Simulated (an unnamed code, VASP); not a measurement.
Two plane-wave programs on Re

The input INCAR:

```
SYSTEM = Re
PREC     = Accurate       ! precision mode
ENCUT    = 600            ! plane-wave cutoff, eV
EDIFF    = 1E-6           ! SCF threshold, eV
ISMEAR   = -1             ! smearing method
SIGMA    = 0.1            ! smearing width, eV
LREAL    = .False.        ! projectors in reciprocal space
LASPH    = .True.         ! aspherical terms in the spheres
NELM     = 80             ! most SCF steps
ALGO     = Normal         ! electronic algorithm
ISIF     = 3              ! what is computed and relaxed
LWAVE    = .False.        ! write WAVECAR
LCHARG   = .False.        ! write CHGCAR
GGA      = RP             ! functional
IBRION   = 2              ! ionic algorithm
NSW      = 80             ! ionic steps
EDIFFG   = -0.01          ! ionic threshold
```

KPOINTS

```
Automatic mesh
0
Gamma
  5 5 5
  0 0 0
```

The input POSCAR:

```
Re
1.0
    4.9008704344      0.0000000000      0.0000000000
    0.0000000000      4.9008704344      0.0000000000
    0.0000000000      0.0000000000      4.9008704344
Re
8
Direct
    0.0000000000      0.0000000000      0.0000000000
    0.5000000000      0.5000000000      0.5000000000
    0.2500000000      0.0000000000      0.5000000000
    0.7500000000      0.0000000000      0.5000000000
    0.5000000000      0.2500000000      0.0000000000
    0.5000000000      0.7500000000      0.0000000000
    0.0000000000      0.5000000000      0.2500000000
    0.0000000000      0.5000000000      0.7500000000
```

Input for the unnamed code:

```yaml
crystal:
  lattice:
    - [4.9008704344, 0.0, 0.0]
    - [0.0, 4.9008704344, 0.0]
    - [0.0, 0.0, 4.9008704344]
  atoms:
    - { symbol: Re, position: [0.0, 0.0, 0.0] }
    - { symbol: Re, position: [0.5, 0.5, 0.5] }
    - { symbol: Re, position: [0.25, 0.0, 0.5] }
    - { symbol: Re, position: [0.75, 0.0, 0.5] }
    - { symbol: Re, position: [0.5, 0.25, 0.0] }
    - { symbol: Re, position: [0.5, 0.75, 0.0] }
    - { symbol: Re, position: [0.0, 0.5, 0.25] }
    - { symbol: Re, position: [0.0, 0.5, 0.75] }
hamiltonian:
  xc: rpbe
  pseudopotentials:
    kind: paw
    paw:
      Re: "pseudopotentials/Re.paw"
basis:
  ecutwfc: 420
  fft_grid_basis: typed
kpoints:
  mp_grid: { grid: [5, 5, 5], shift: [0, 0, 0] }
magnetization:
  spin_polarized: false
scf:
  occupations: { method: fermi_dirac, width: 0.1 }
relax:
  max_steps: 60
  f_tol: 0.01
  cell: {}
output:
  write_density: true
  write_potential: true
  elf: true
  volumetric_format: npy
```

Alike in both runs: task relaxation of cell and atoms; functional RPBE; k mesh 5 × 5 × 5; occupations fermi-dirac, width 0.1 eV; no spin polarisation.

|  | VASP | unnamed code |
| --- | --- | --- |
| version | VASP 6.6.1 | unnamed code |
| potentials or method | VASP PAW PBE potentials, release 64 (Re) | plane waves (420 eV) with PAW, scalar-relativistic |
| plane-wave cutoff (eV) | 600 | 420 |
| valence electrons in the cell | 56 | 120 |

|  | VASP | unnamed code | unnamed code less VASP |
| --- | --- | --- | --- |
| relaxed volume (Å³/atom) | 15.32 | 15.35 | +0.035 |
| relaxed length of the cell vector where the two differ most in proportion (Å) | 4.967 | 4.971 | +0.0037 |

VASP's potentials were made for PBE, not for RPBE. VASP's potentials hold 56 valence electrons a cell and the unnamed code's 120, so a difference there can come from the potentials and not from the codes.

Spin-orbit coupling is off throughout.

Time and hardware:

- unnamed code: 11 s of wall time on 4 threads of an Intel Xeon Platinum 8259CL (Skylake/Cascade Lake), started by `dft run input.yaml --threads 4 --pin off --max-ram 8192MiB --backend cpu --events-out ev --progress --plain --runs-dir out`.

Each run was timed once on a shared host, so it is rough. The unnamed code's time covers its whole relaxation, of 5 steps. The unnamed code was a development build.
